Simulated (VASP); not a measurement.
# Si (P-1) in VASP: single point with r2SCAN

Aim: the single point of Si with r2SCAN.

Program: VASP 6.6.1. These are calculated values, not measurements. Logs are shortened: lines on timing, memory, paths and dates and some standing lists are left out, and cuts for length are marked.

## Step 1: The cell of the first run

The typed cell holds 6 atoms: a = 3.850 Å, b = 3.850 Å, c = 9.517 Å, α = 82.25°, β = 86.13°, γ = 60.00°.

## Step 2: Single point, r2SCAN (the part above a cut slid along it)

The input, POSCAR:

```
Si
1.0
    2.7221053412     -2.7221053412      0.0000000000
    2.7221053412      0.0000000000     -2.7221053412
    6.3515791295      5.4442106824      4.5368422353
Si
6
Direct
    0.6666666667      0.4861222222      0.5416333333
    1.0000000000     -0.0694333333      0.2083000000
    0.3333333333      0.0416777778      0.8749666667
    0.6666666667      0.4027888889      0.7916333333
    1.0000000000      0.8472333333      0.4583000000
    0.3333333333      0.2916777778      0.1249666667
```

The input, INCAR.step1:

```
SYSTEM = Si
PREC = Accurate ; ENCUT = 520
ISMEAR = 0 ; SIGMA = 0.05
LREAL = .False. ; LASPH = .True.
NELM = 60 ; NBANDS = 21
GGA = PE ; ALGO = Normal
EDIFF = 1E-4 ; LWAVE = .True.
LCHARG = .False.
```

The input, INCAR.step2:

```
SYSTEM = Si
PREC = Accurate ; ENCUT = 520
EDIFF = 1E-6 ; ISMEAR = 0
SIGMA = 0.05 ; LREAL = .False.
LASPH = .True. ; NELM = 60
ALGO = Normal ; ISIF = 2
LWAVE = .False. ; LCHARG = .False.
METAGGA = R2SCAN ; LMIXTAU = .True.
NBANDS = 21 ; ISTART = 1
```

The input, KPOINTS:

```
regular mesh
0
Gamma
  8 8 3
  0 0 0
```

Potentials or basis: VASP PAW PBE potentials, release 64 (Si).

On the command line:

```console
$ cat potpaw_PBE.64/Si/POTCAR > POTCAR
$ cp INCAR.step1 INCAR
$ mpirun -np 1 vasp_std > vasp.out
$ cp INCAR.step2 INCAR
$ mpirun -np 1 vasp_std > vasp.out
```

OUTCAR:

```text
SYSTEM = Si
   PREC = Accurate
   ENCUT = 520
   EDIFF = 1E-6
   ISMEAR = 0
   LREAL = .False.
   LASPH = .True.
   NELM = 60
   ISIF = 2
   METAGGA = R2SCAN
   ISTART = 1

 ion  position               nearest neighbor table
   1  0.667  0.486  0.542-   5 2.36   5 2.36   4 2.36   5 2.36
   2  0.000  0.931  0.208-   6 2.36   6 2.36   5 2.36   6 2.36
   3  0.333  0.042  0.875-   4 2.36   4 2.36   4 2.36   6 2.68
   4  0.667  0.403  0.792-   3 2.36   1 2.36   3 2.36   3 2.36
   5  0.000  0.847  0.458-   1 2.36   1 2.36   1 2.36   2 2.36
   6  0.333  0.292  0.125-   2 2.36   2 2.36   2 2.36   3 2.68

  LATTYP: Found a base centered monoclinic cell.
 ALAT       =     3.8496382917
 B/A-ratio  =     1.7320508076
 C/A-ratio  =     2.4720661624
 COS(beta)  =    -0.1348399725

  Lattice vectors:

 A1 = (  -2.7221053412,   2.7221053412,   0.0000000000)
 A2 = (   0.0000000000,  -2.7221053412,   2.7221053412)
 A3 = (   6.3515791295,   5.4442106824,   4.5368422353)

Analysis of symmetry for initial positions (statically):
=====================================================================
 Subroutine PRICEL returns:
 Original cell was already a primitive cell.

 Routine SETGRP: Setting up the symmetry group for a
 base centered monoclinic supercell.

 Subroutine GETGRP returns: Found  2 space group operations
 (whereof  1 operations were pure point group operations)
 out of a pool of  4 trial point group operations.

The static configuration has the point symmetry C_1 .
 The point group associated with its full space group is S_2 .

Analysis of symmetry for dynamics (positions and initial velocities):
=====================================================================
 Subroutine PRICEL returns:
 Original cell was already a primitive cell.

 Routine SETGRP: Setting up the symmetry group for a
 base centered monoclinic supercell.

 Subroutine GETGRP returns: Found  2 space group operations
 (whereof  1 operations were pure point group operations)
 out of a pool of  4 trial point group operations.

The dynamic configuration has the point symmetry C_1 .
 The point group associated with its full space group is S_2 .

 Subroutine INISYM returns: Found  2 space group operations
 (whereof  1 operations are pure point group operations),
 and found     1 'primitive' translations

----------------------------------------------------------------------------------------

                                     Primitive cell

  volume of cell :     121.0225

  direct lattice vectors                    reciprocal lattice vectors
     2.722105341 -2.722105341  0.000000000     0.122454237 -0.244908475  0.122454237
     2.722105341  0.000000000 -2.722105341     0.102045198  0.102045198 -0.265317514
     6.351579130  5.444210682  4.536842235     0.061227119  0.061227119  0.061227119

  length of vectors
     3.849638292  3.849638292  9.516560558     0.299950398  0.302026204  0.106048480

  position of ions in fractional coordinates (direct lattice)
     0.666666667  0.486122222  0.541633333
     0.000000000  0.930566667  0.208300000
     0.333333333  0.041677778  0.874966667
     0.666666667  0.402788889  0.791633333
     0.000000000  0.847233333  0.458300000
     0.333333333  0.291677778  0.124966667

  ion indices of the primitive-cell ions
   primitive index   ion index
                 1           1
                 2           2
                 3           3
                 4           4
                 5           5
                 6           6

----------------------------------------------------------------------------------------

 KPOINTS: regular mesh

Automatic generation of k-mesh.
 Grid dimensions read from file:
 generate k-points for:    8    8    3

 Generating k-lattice:

  Cartesian coordinates                     Fractional coordinates (reciprocal lattice)
     0.015306780 -0.030613559  0.015306780     0.125000000  0.000000000  0.000000000
     0.012755650  0.012755650 -0.033164689     0.000000000  0.125000000  0.000000000
     0.020409040  0.020409040  0.020409040     0.000000000  0.000000000  0.333333333

  Length of vectors
     0.037493800  0.037753276  0.035349493

  Shift w.r.t. Gamma in fractional coordinates (k-lattice)
     0.000000000  0.000000000  0.000000000

 Subroutine IBZKPT returns following result:
 ===========================================

 Found     98 irreducible k-points:

 Following reciprocal coordinates:
            Coordinates               Weight
  0.000000  0.000000  0.000000      1.000000
  0.125000  0.000000 -0.000000      2.000000
  0.250000  0.000000 -0.000000      2.000000
  0.375000  0.000000 -0.000000      2.000000
  0.500000  0.000000 -0.000000      1.000000
  0.000000  0.125000  0.000000      2.000000
[... 16 lines left out ...]
 -0.375000 -0.375000 -0.000000      2.000000
  0.125000  0.375000  0.000000      2.000000
 [... further k-points ...]
   k-points           NKPTS =     98   k-points in BZ     NKDIM =     98   number of bands    NBANDS=     21
   number of dos      NEDOS =    301   number of ions     NIONS =      6
   total plane-waves  NPLWV =  64800
   dimension x,y,z NGX =    30 NGY =   30 NGZ =   72
   dimension x,y,z NGXF=    60 NGYF=   60 NGZF=  144
   ions per type =               6
   NGX,Y,Z   is equivalent  to a cutoff of  12.96, 12.96, 12.58 a.u.
   NGXF,Y,Z  is equivalent  to a cutoff of  25.91, 25.91, 25.16 a.u.
 SYSTEM =  Si
   PREC   = accura    normal or accurate (medium, high low for compatibility)
   ISTART =      1    job   : 0-new  1-cont  2-samecut
   ICHARG =      0    charge: 1-file 2-atom 10-const
   ISPIN  =      1    spin polarized calculation?
   LNONCOLLINEAR =      F non collinear calculations
   LSORBIT =      F    spin-orbit coupling
   LASPH  =      T    aspherical Exc in radial PAW
   ENCUT  =  520.0 eV  38.22 Ry    6.18 a.u.   7.16  7.16 17.69*2*pi/ulx,y,z
   NELM   =     60;   NELMIN=  2; NELMDL=  0     # of ELM steps
   EDIFF  = 0.1E-05   stopping-criterion for ELM
   LREAL  =      F    real-space projection
   EDIFFG = 0.1E-04   stopping-criterion for IOM
   NSW    =      0    number of steps for IOM
   IBRION =     -1    ionic relax: 0-MD 1-quasi-New 2-CG
   NFREE  =      0    steps in history (QN), initial steepest desc. (CG)
   ISIF   =      2    stress and relaxation
   ISYM   =      2    0-nonsym 1-usesym 2-fastsym
   POTIM  = 0.5000    time-step for ionic-motion
   TEBEG  =    0.0;   TEEND  =   0.0 temperature during run
   PSTRESS=    0.0 pullay stress
   NELECT =      24.0000    total number of electrons
   NUPDOWN=      -1.0000    fix difference up-down
   EMIN   =  10.00;   EMAX   =-10.00  energy-range for DOS
   EFERMI =   0.00;   METHOD = LEGACY
   ISMEAR =     0;   SIGMA  =   0.05  broadening in eV -4-tet -1-fermi 0-gaus
   EFERMI_NEDOS =   21; number of points for ismear=-14 and -15
   IALGO  =     38    algorithm
   IMIX   =      4    mixing-type and parameters
     AMIX     =   0.40;   BMIX     =  1.00
     AMIX_MAG =   1.60;   BMIX_MAG =  1.00
  volume/ion in A,a.u.               =      20.17       136.12
  Fermi-wavevector in a.u.,A,eV,Ry     =   0.954677  1.804078 12.400467  0.911409
  Thomas-Fermi vector in A             =   2.083446
   LORBIT       =      0    0 simple, 1 ext, 2 COOP (PROOUT), +10 PAW based schemes
   METAGGA = R2SCAN    functional components
   LHFCALC =     F    Hartree Fock is set to
   AEXX    =    0.0000 exact exchange contribution
   IVDW    =     0    specifies the selected vdW correction
   LEPSILON=     F    determine dielectric tensor
   LRPA    =     F    only Hartree local field effects (RPA)
 non-spin polarized calculation
 Gauss-broadening in eV      SIGMA  =   0.05
  energy-cutoff  :      520.00
  volume of cell :      121.02
 maximum number of plane-waves:      3285
 NGX is ok and might be reduce to    30

 number of electron      23.9999999 magnetization

 Free energy of the ion-electron system (eV)
  ---------------------------------------------------
  ext. energy  EPLUGINS =         0.00000000
  ---------------------------------------------------
  free energy    TOTEN  =       -51.67804118 eV

  energy without entropy =      -51.67753668  energy(sigma->0) =      -51.67778893

 E-fermi :   5.8304     XC(G=0):  -9.8744

 val. band max:        5.8004210951   @ k =   0.1250   0.5000   0.3333
 cond. band min:       5.8709684951   @ k =  -0.1250  -0.1250   0.0000
 fundamental gap:      0.0705474000
 Fermi energy:         5.8303628644

 k-point     1 :       0.0000    0.0000    0.0000
  band No.  band energies     occupation
      1      -6.7842      2.00000
      2      -5.4170      2.00000
      3      -5.2995      2.00000
      4       0.1156      2.00000
      5       0.4755      2.00000
      6       4.4114      2.00000
[... 13 lines left out ...]
     20       9.4375      0.00000
     21       9.4713      0.00000

 k-point     2 :       0.1250    0.0000   -0.0000
  band No.  band energies     occupation
      1      -6.5931      2.00000
      2      -5.2319      2.00000
      3      -5.1102      2.00000
      4       0.1679      2.00000
      5       0.5531      2.00000
      6       3.1638      2.00000
[... 13 lines left out ...]
     20       9.8402      0.00000
     21      10.2726      0.00000

 k-point     3 :       0.2500    0.0000   -0.0000
  band No.  band energies     occupation
      1      -6.0305      2.00000
      2      -4.7034      2.00000
      3      -4.5512      2.00000
      4      -0.0410      2.00000
      5       0.3274      2.00000
      6       1.8245      2.00000
[... 13 lines left out ...]
     20      11.3332      0.00000
     21      11.6162      0.00000
[... 457 lines left out ...]
 k-point    23 :      -0.3750   -0.3750   -0.0000
  band No.  band energies     occupation
      1      -5.1115      2.00000
      2      -4.0241      2.00000
      3      -3.6215      2.00000
      4      -1.3015      2.00000
      5      -1.0027      2.00000
      6       0.5167      2.00000
[... 13 lines left out ...]
     20      11.3210      0.00000
     21      12.3204      0.00000

 k-point    24 :       0.1250    0.3750    0.0000
  band No.  band energies     occupation
      1      -5.4559      2.00000
      2      -4.4198      2.00000
      3      -3.7627      2.00000
      4      -0.8117      2.00000
      5      -0.0864      2.00000
      6       0.6789      2.00000
[... 13 lines left out ...]
     20      11.1083      0.00000
     21      11.3738      0.00000

 [... further k-points ...]

------------------------ aborting loop because EDIFF is reached ----------------------------------------

  FORCE on cell =-STRESS in cart. coord.  units (eV):
  Direction    XX          YY          ZZ          XY          YZ          ZX
  --------------------------------------------------------------------------------------
  -------------------------------------------------------------------------------------
  Total       -5.1840298      0.3917150      1.2618002     -1.5085415      1.8696376      0.4306558
  in kB      -68.6296895      5.1857882     16.7045634    -19.9710921     24.7515265      5.7013120
  external PRESSURE =     -15.5797793 kB  Pullay stress =       0.0000000 kB

 VOLUME and BASIS-vectors are now :
 -----------------------------------------------------------------------------
  energy-cutoff  :      520.00
  volume of cell :      121.02
      direct lattice vectors                 reciprocal lattice vectors
     2.722105341 -2.722105341  0.000000000     0.122454237 -0.244908475  0.122454237
     2.722105341  0.000000000 -2.722105341     0.102045198  0.102045198 -0.265317514
     6.351579130  5.444210682  4.536842235     0.061227119  0.061227119  0.061227119

 POSITION                                       TOTAL-FORCE (eV/Angst)
 -----------------------------------------------------------------------------------
      6.57824      1.13403      1.13403         0.068339     -0.148412     -0.203448
      3.85613      1.13403     -1.58808         0.059112      0.065520     -0.171689
      6.57824      3.85613      3.85613         1.118494      0.381376     -0.530363
      7.93929      2.49508      2.49508        -0.059112     -0.065520      0.171689
      5.21719      2.49508     -0.22702        -0.068339      0.148412      0.203448
      2.49508     -0.22702     -0.22702        -1.118494     -0.381376      0.530363
 -----------------------------------------------------------------------------------
    total drift:                                0.000025      0.000025      0.000025

  FREE ENERGIE OF THE ION-ELECTRON SYSTEM (eV)
  ---------------------------------------------------
  free  energy   TOTEN  =       -51.6780411793 eV

  energy  without entropy=      -51.6775366839  energy(sigma->0) =      -51.67778893
```

It took 24 min on 1 thread of Intel Xeon 8259CL, shared host; peak memory 0.36 GiB.

What came out:

| Item | Value |
| --- | --- |
| Free energy | -51.6780 eV |
| Pressure | -1.6 GPa |
| Largest force | 1.295 eV/Å |
| Band gap on the k mesh | zero (bands 12 and 13 overlap by 0.94 eV) |

Forces on the atoms (eV/Å):
```
Si   0.068 -0.148 -0.203
Si   0.059  0.066 -0.172
Si   1.118  0.381 -0.530
Si  -0.059 -0.066  0.172
Si  -0.068  0.148  0.203
Si  -1.118 -0.381  0.530
```

Levels at points of the mesh, in eV from the Fermi level:
```csv
k point,band 10,band 11,band 12,band 13,band 14,band 15
"(0.00, 0.00, 0.00)",-0.60,-0.30,0.36,1.79,2.24,2.33
"(0.50, 0.00, 0.00)",-2.90,-2.05,-1.70,0.53,1.11,1.30
"(0.00, 0.50, 0.00)",-2.51,-1.94,-1.53,-0.55,0.92,1.81
"(0.50, 0.50, 0.00)",-2.38,-1.92,-1.61,0.84,1.39,1.86
```

Caveat: the cell differs from its parent crystal (the part above a cut slid along it); the stress differs along the axes, from -7 to 2 GPa; the PAW data sets were made with another functional, which shifts forces and pressure a little.

The gap in the log of VASP goes by the Fermi energy; the results here count the filled bands.